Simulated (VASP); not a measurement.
# Ta (Im-3m) in VASP: single point with r2SCAN

Aim: the single point of Ta with r2SCAN.

Everything below comes from runs of VASP 6.6.1. Logs are shortened: lines on timing, memory, paths and dates and some standing lists are left out, and cuts for length are marked.

### 1 The cell of the first run

Symmetry: Im-3m, No. 229, cubic system. The conventional cell has a = 3.290 Å, b = 3.290 Å, c = 3.290 Å, α = 90.00°, β = 90.00°, γ = 90.00°. Within 3.8 Å of Ta (site symmetry m-3m) lie 14 Ta at 2.85 to 3.29 Å.

### 2 Single point, r2SCAN

The input, POSCAR:

```
Ta
1.0
   -1.6451280000      1.6451280000      1.6451280000
    1.6451280000     -1.6451280000      1.6451280000
    1.6451280000      1.6451280000     -1.6451280000
Ta
1
Direct
    0.0000000000      0.0000000000      0.0000000000
```

The input, INCAR.step1:

```
PREC = Accurate
ENCUT = 550
ISMEAR = -1
SIGMA = 0.1
LREAL = F
LASPH = T
NELM = 120
NBANDS = 12
GGA = PE
ALGO = Normal
EDIFF = 1E-5
LWAVE = T
LCHARG = F
GGA_COMPAT = F
```

The input, INCAR.step2:

```
PREC = Accurate
ENCUT = 550
EDIFF = 1E-6
ISMEAR = -1
SIGMA = 0.1
LREAL = F
LASPH = T
NELM = 120
ALGO = Normal
ISIF = 2
LWAVE = F
LCHARG = F
METAGGA = R2SCAN
LMIXTAU = T
NBANDS = 12
ISTART = 1
GGA_COMPAT = F
```

The input, KPOINTS:

```
regular mesh
0
Gamma
  14 14 14
```

Potentials or basis: VASP PAW PBE potentials, release 64 (Ta_pv).

Launch:

```
cat potpaw_PBE.64/Ta_pv/POTCAR > POTCAR
cp INCAR.step1 INCAR
mpirun -np 1 vasp_std > vasp.out
cp INCAR.step2 INCAR
mpirun -np 1 vasp_std > vasp.out
```

OUTCAR:

```text
PREC = Accurate
   ENCUT = 550
   EDIFF = 1E-6
   ISMEAR = -1
   LREAL = F
   LASPH = T
   NELM = 120
   ISIF = 2
   METAGGA = R2SCAN
   ISTART = 1

 ion  position               nearest neighbor table
   1  0.000  0.000  0.000-

  LATTYP: Found a body centered cubic cell.
 ALAT       =     3.2902560000

  Lattice vectors:

 A1 = (  -1.6451280000,   1.6451280000,   1.6451280000)
 A2 = (   1.6451280000,  -1.6451280000,   1.6451280000)
 A3 = (   1.6451280000,   1.6451280000,  -1.6451280000)

Analysis of symmetry for initial positions (statically):
=====================================================================
 Subroutine PRICEL returns:
 Original cell was already a primitive cell.

 Routine SETGRP: Setting up the symmetry group for a
 body centered cubic supercell.

 Subroutine GETGRP returns: Found 48 space group operations
 (whereof 48 operations were pure point group operations)
 out of a pool of 48 trial point group operations.

The static configuration has the point symmetry O_h .

Analysis of symmetry for dynamics (positions and initial velocities):
=====================================================================
 Subroutine PRICEL returns:
 Original cell was already a primitive cell.

 Routine SETGRP: Setting up the symmetry group for a
 body centered cubic supercell.

 Subroutine GETGRP returns: Found 48 space group operations
 (whereof 48 operations were pure point group operations)
 out of a pool of 48 trial point group operations.

The dynamic configuration has the point symmetry O_h .

 Subroutine INISYM returns: Found 48 space group operations
 (whereof 48 operations are pure point group operations),
 and found     1 'primitive' translations

----------------------------------------------------------------------------------------

                                     Primitive cell

  volume of cell :      17.8098

  direct lattice vectors                    reciprocal lattice vectors
    -1.645128000  1.645128000  1.645128000     0.000000000  0.303927719  0.303927719
     1.645128000 -1.645128000  1.645128000     0.303927719  0.000000000  0.303927719
     1.645128000  1.645128000 -1.645128000     0.303927719  0.303927719  0.000000000

  length of vectors
     2.849445281  2.849445281  2.849445281     0.429818702  0.429818702  0.429818702

  position of ions in fractional coordinates (direct lattice)
     0.000000000  0.000000000  0.000000000

  ion indices of the primitive-cell ions
   primitive index   ion index
                 1           1

----------------------------------------------------------------------------------------

 KPOINTS: regular mesh

Automatic generation of k-mesh.
 Grid dimensions read from file:
 generate k-points for:   14   14   14

 Generating k-lattice:

  Cartesian coordinates                     Fractional coordinates (reciprocal lattice)
     0.000000000  0.021709123  0.021709123     0.071428571  0.000000000  0.000000000
     0.021709123  0.000000000  0.021709123     0.000000000  0.071428571  0.000000000
     0.021709123  0.021709123  0.000000000     0.000000000  0.000000000  0.071428571

  Length of vectors
     0.030701336  0.030701336  0.030701336

  Shift w.r.t. Gamma in fractional coordinates (k-lattice)
     0.000000000  0.000000000  0.000000000

 Subroutine IBZKPT returns following result:
 ===========================================

 Found    104 irreducible k-points:

 Following reciprocal coordinates:
            Coordinates               Weight
  0.000000  0.000000  0.000000      1.000000
  0.071429  0.000000  0.000000     12.000000
  0.142857  0.000000  0.000000     12.000000
  0.214286  0.000000  0.000000     12.000000
  0.285714  0.000000  0.000000     12.000000
  0.357143  0.000000  0.000000     12.000000
[... 16 lines left out ...]
  0.285714  0.285714  0.000000     24.000000
  0.357143  0.285714  0.000000     24.000000
 [... further k-points ...]
   k-points           NKPTS =    104   k-points in BZ     NKDIM =    104   number of bands    NBANDS=     12
   number of dos      NEDOS =    301   number of ions     NIONS =      1
   total plane-waves  NPLWV =  13824
   dimension x,y,z NGX =    24 NGY =   24 NGZ =   24
   dimension x,y,z NGXF=    48 NGYF=   48 NGZF=   48
   ions per type =               1
   NGX,Y,Z   is equivalent  to a cutoff of  14.00, 14.00, 14.00 a.u.
   NGXF,Y,Z  is equivalent  to a cutoff of  28.00, 28.00, 28.00 a.u.
 SYSTEM =  unknown system
   PREC   = accura    normal or accurate (medium, high low for compatibility)
   ISTART =      1    job   : 0-new  1-cont  2-samecut
   ICHARG =      0    charge: 1-file 2-atom 10-const
   ISPIN  =      1    spin polarized calculation?
   LNONCOLLINEAR =      F non collinear calculations
   LSORBIT =      F    spin-orbit coupling
   LASPH  =      T    aspherical Exc in radial PAW
   ENCUT  =  550.0 eV  40.42 Ry    6.36 a.u.   5.45  5.45  5.45*2*pi/ulx,y,z
   NELM   =    120;   NELMIN=  2; NELMDL=  0     # of ELM steps
   EDIFF  = 0.1E-05   stopping-criterion for ELM
   LREAL  =      F    real-space projection
   EDIFFG = 0.1E-04   stopping-criterion for IOM
   NSW    =      0    number of steps for IOM
   IBRION =     -1    ionic relax: 0-MD 1-quasi-New 2-CG
   NFREE  =      0    steps in history (QN), initial steepest desc. (CG)
   ISIF   =      2    stress and relaxation
   ISYM   =      2    0-nonsym 1-usesym 2-fastsym
   POTIM  = 0.5000    time-step for ionic-motion
   TEBEG  =    0.0;   TEEND  =   0.0 temperature during run
   PSTRESS=    0.0 pullay stress
   NELECT =      11.0000    total number of electrons
   NUPDOWN=      -1.0000    fix difference up-down
   EMIN   =  10.00;   EMAX   =-10.00  energy-range for DOS
   EFERMI =   0.00;   METHOD = LEGACY
   ISMEAR =    -1;   SIGMA  =   0.10  broadening in eV -4-tet -1-fermi 0-gaus
   EFERMI_NEDOS =   21; number of points for ismear=-14 and -15
   IALGO  =     38    algorithm
   IMIX   =      4    mixing-type and parameters
     AMIX     =   0.40;   BMIX     =  1.00
     AMIX_MAG =   1.60;   BMIX_MAG =  1.00
  volume/ion in A,a.u.               =      17.81       120.19
  Fermi-wavevector in a.u.,A,eV,Ry     =   1.394182  2.634621 26.446223  1.943743
  Thomas-Fermi vector in A             =   2.517756
   LORBIT       =      0    0 simple, 1 ext, 2 COOP (PROOUT), +10 PAW based schemes
   METAGGA = R2SCAN    functional components
   LHFCALC =     F    Hartree Fock is set to
   AEXX    =    0.0000 exact exchange contribution
   IVDW    =     0    specifies the selected vdW correction
   LEPSILON=     F    determine dielectric tensor
   LRPA    =     F    only Hartree local field effects (RPA)
 non-spin polarized calculation
  energy-cutoff  :      550.00
  volume of cell :       17.81
 maximum number of plane-waves:       539
 NGX is ok and might be reduce to    24

 number of electron      11.0000002 magnetization

 Free energy of the ion-electron system (eV)
  ---------------------------------------------------
  ext. energy  EPLUGINS =         0.00000000
  ---------------------------------------------------
  free energy    TOTEN  =       -48.59981222 eV

  energy without entropy =      -48.56399816  energy(sigma->0) =      -48.58190519

 E-fermi :   5.4352     XC(G=0): -13.8363

 val. band max:        5.4058978928   @ k =   0.1429   0.0714   0.0000
 cond. band min:       5.4754261691   @ k =  -0.2857   0.2857   0.1429
 fundamental gap:      0.0695282763
 Fermi energy:         5.4351796330

 k-point     1 :       0.0000    0.0000    0.0000
  band No.  band energies     occupation
      1     -28.7545      2.00000
      2     -28.7545      2.00000
      3     -28.7545      2.00000
      4      -2.9565      2.00000
      5       6.2591      0.00053
      6       6.2591      0.00053
      7       6.2591      0.00053
      8       9.7890      0.00000
      9       9.7890      0.00000
     10      17.5896      0.00000
     11      21.2478      0.00000
     12      21.2478      0.00000

 k-point     2 :       0.0714    0.0000    0.0000
  band No.  band energies     occupation
      1     -28.8239      2.00000
      2     -28.7755      2.00000
      3     -28.7549      2.00000
      4      -2.7154      2.00000
      5       6.1000      0.00259
      6       6.2074      0.00089
      7       6.4938      0.00005
      8       9.5358      0.00000
      9       9.7876      0.00000
     10      17.5896      0.00000
     11      21.4620      0.00000
     12      21.6712      0.00000

 k-point     3 :       0.1429    0.0000    0.0000
  band No.  band energies     occupation
      1     -29.0145      2.00000
      2     -28.8338      2.00000
      3     -28.7561      2.00000
      4      -2.0347      2.00000
      5       5.6845      0.15273
      6       5.9733      0.00916
      7       7.1855      0.00000
      8       9.1267      0.00000
      9       9.8062      0.00000
     10      17.5896      0.00000
     11      21.9084      0.00000
     12      22.8731      0.00000

 k-point     4 :       0.2143    0.0000    0.0000
  band No.  band energies     occupation
      1     -29.2810      2.00000
      2     -28.9171      2.00000
      3     -28.7578      2.00000
      4      -1.0526      2.00000
      5       5.1475      1.89334
      6       5.5330      0.54638
      7       8.2956      0.00000
      8       9.0468      0.00000
      9       9.8923      0.00000
     10      17.5894      0.00000
     11      21.8601      0.00000
     12      23.7049      0.00000

 k-point     5 :       0.2857    0.0000    0.0000
  band No.  band energies     occupation
      1     -29.5652      2.00000
      2     -29.0082      2.00000
      3     -28.7599      2.00000
      4      -0.0465      2.00000
      5       4.6183      1.99943
      6       5.2449      1.74048
      7       9.2932      0.00000
      8       9.7494      0.00000
      9      10.0797      0.00000
     10      17.5889      0.00000
     11      20.7975      0.00000
     12      22.1897      0.00000
[... 228 lines left out ...]
      1     -29.8222      2.00000
      2     -29.2845      2.00000
      3     -28.8846      2.00000
      4       2.0299      2.00000
      5       3.9388      2.00000
      6       4.8848      1.99189
      7       9.3332      0.00000
      8      10.6802      0.00000
      9      14.0727      0.00000
     10      17.5182      0.00000
     11      17.6883      0.00000
     12      21.0123      0.00000

 k-point    22 :       0.3571    0.2143    0.0000
  band No.  band energies     occupation
      1     -29.8568      2.00000
      2     -29.3678      2.00000
      3     -28.8918      2.00000
      4       2.1537      2.00000
      5       3.9528      2.00000
      6       5.1879      1.84438
      7       9.5356      0.00000
      8      10.8407      0.00000
      9      15.4402      0.00000
     10      16.2172      0.00000
     11      17.5959      0.00000
     12      19.9415      0.00000

 k-point    23 :       0.2857    0.2857    0.0000
  band No.  band energies     occupation
      1     -29.7869      2.00000
      2     -29.4457      2.00000
      3     -28.9073      2.00000
      4       2.5849      2.00000
      5       3.9085      2.00000
      6       4.7642      1.99756
      7       9.7293      0.00000
      8      10.5854      0.00000
      9      15.8344      0.00000
     10      16.0000      0.00000
     11      17.5949      0.00000
     12      19.9616      0.00000

 k-point    24 :       0.3571    0.2857    0.0000
  band No.  band energies     occupation
      1     -29.7378      2.00000
      2     -29.5413      2.00000
      3     -28.9140      2.00000
      4       2.7384      2.00000
      5       4.0580      2.00000
      6       4.6140      1.99946
      7       9.9804      0.00000
      8      10.5800      0.00000
      9      15.1600      0.00000
     10      17.0626      0.00000
     11      17.5935      0.00000
     12      18.9487      0.00000

 [... further k-points ...]

------------------------ aborting loop because EDIFF is reached ----------------------------------------

  FORCE on cell =-STRESS in cart. coord.  units (eV):
  Direction    XX          YY          ZZ          XY          YZ          ZX
  --------------------------------------------------------------------------------------
  -------------------------------------------------------------------------------------
  Total        0.3774941      0.3774941      0.3774941      0.0000000     -0.0000000      0.0000000
  in kB       33.9595320     33.9595320     33.9595320      0.0000000     -0.0000000      0.0000000
  external PRESSURE =      33.9595320 kB  Pullay stress =       0.0000000 kB

 VOLUME and BASIS-vectors are now :
 -----------------------------------------------------------------------------
  energy-cutoff  :      550.00
  volume of cell :       17.81
      direct lattice vectors                 reciprocal lattice vectors
    -1.645128000  1.645128000  1.645128000     0.000000000  0.303927719  0.303927719
     1.645128000 -1.645128000  1.645128000     0.303927719  0.000000000  0.303927719
     1.645128000  1.645128000 -1.645128000     0.303927719  0.303927719  0.000000000

 POSITION                                       TOTAL-FORCE (eV/Angst)
 -----------------------------------------------------------------------------------
      0.00000      0.00000      0.00000         0.000000     -0.000000      0.000000
 -----------------------------------------------------------------------------------
    total drift:                               -0.000000      0.000000      0.000000

  FREE ENERGIE OF THE ION-ELECTRON SYSTEM (eV)
  ---------------------------------------------------
  free  energy   TOTEN  =       -48.5998122166 eV

  energy  without entropy=      -48.5639981553  energy(sigma->0) =      -48.58190519
```

Wall time 93 s (1 thread of Intel Xeon 8481C, shared host); peak memory 0.16 GiB.

Results:

```yaml
Free_energy: -48.5998 eV
Pressure: 3.4 GPa
Band_gap_on_the_k_mesh: zero (an odd number of electrons rules out a gap without spin polarisation)
```

Levels at points of the mesh, in eV from the Fermi level:
| k point | band 3 | band 4 | band 5 | band 6 | band 7 | band 8 |
| --- | --- | --- | --- | --- | --- | --- |
| (0.00, 0.00, 0.00) | -34.19 | -8.39 | 0.82 | 0.82 | 0.82 | 4.35 |
| (0.50, 0.00, 0.00) | -34.20 | -4.63 | -1.62 | 1.51 | 4.23 | 5.31 |
| (0.50, 0.50, 0.50) | -35.08 | -4.03 | -4.03 | 7.19 | 7.19 | 7.19 |

Caveat: the cell stands under pressure; the PAW data sets were made with another functional, which shifts forces and pressure a little; spin-orbit coupling is left out, which moves the levels of the heavy elements.

The gap in the log of VASP goes by the Fermi energy; the results here count the filled bands.